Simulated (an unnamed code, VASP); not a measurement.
**Sr in VASP and in the unnamed code**

INCAR

```
PREC = Accurate
ENCUT = 500
EDIFF = 1E-7
ISMEAR = 0
SIGMA = 0.1
LREAL = False
LASPH = True
NELM = 120
ALGO = Normal
ISIF = 3
LWAVE = False
LCHARG = False
GGA = PS
IBRION = 2
NSW = 80
EDIFFG = -0.05
GGA_COMPAT = False
NELMIN = 4
```

KPOINTS

```
regular mesh
0
Gamma
  8 8 8
```

Contents of POSCAR:

```
Sr
1.0
   -1.8244817333      1.8244817333      1.8244817333
    1.8244817333     -1.8244817333      1.8244817333
    1.8244817333      1.8244817333     -1.8244817333
Sr
1
Direct
    0.0000000000      0.0000000000      0.0000000000
```

Input for the unnamed code:

```yaml
crystal:
  lattice:
    - [-1.8244817333, 1.8244817333, 1.8244817333]
    - [1.8244817333, -1.8244817333, 1.8244817333]
    - [1.8244817333, 1.8244817333, -1.8244817333]
  atoms:
    - { symbol: Sr, position: [0.0, 0.0, 0.0] }
basis:
  ecutwfc: 420
kpoints:
  mp_grid: { grid: [8, 8, 8] }
hamiltonian:
  xc: pbesol
scf:
  occupations: { method: gaussian, width: 0.1 }
output:
  forces: true
  stress: true
  eigenvalues: true
relax:
  adjacent_minimum: "off"
  f_tol: 0.05
  max_steps: 60
  cell: { stress_tol: 0.5 }
```

Alike in both runs: task relaxation of cell and atoms; functional PBEsol; k mesh 8 × 8 × 8; occupations gaussian, width 0.1 eV; no spin polarisation.

```csv
,VASP,unnamed code
version,VASP 6.6.1,unnamed code
potentials or method,"VASP PAW PBE potentials, release 64 (Sr_sv), cutoff 500 eV","scalar-relativistic, plane waves, PAW"
valence electrons in the cell,10,10
```

VASP gave:

| Property | Result |
| --- | --- |
| gap on the k mesh at the Fermi level, each at its own relaxed structure (eV) | none |
| relaxed volume (Å³/atom) | 51.39 |
| relaxed length of the cell vector where the two differ most in proportion (Å) | 4.057 |

Question: Estimate the unnamed code's values.

Answer: gap on the k mesh at the Fermi level, each at its own relaxed structure (eV): none; relaxed volume (Å³/atom): 50.54; relaxed length of the cell vector where the two differ most in proportion (Å): 4.034.

VASP's potentials were made for PBE, not for PBEsol. A gap of «none» marks a metal or a gap that the smearing closes.

Noted on VASP's run: the volume moved by over 15 %.
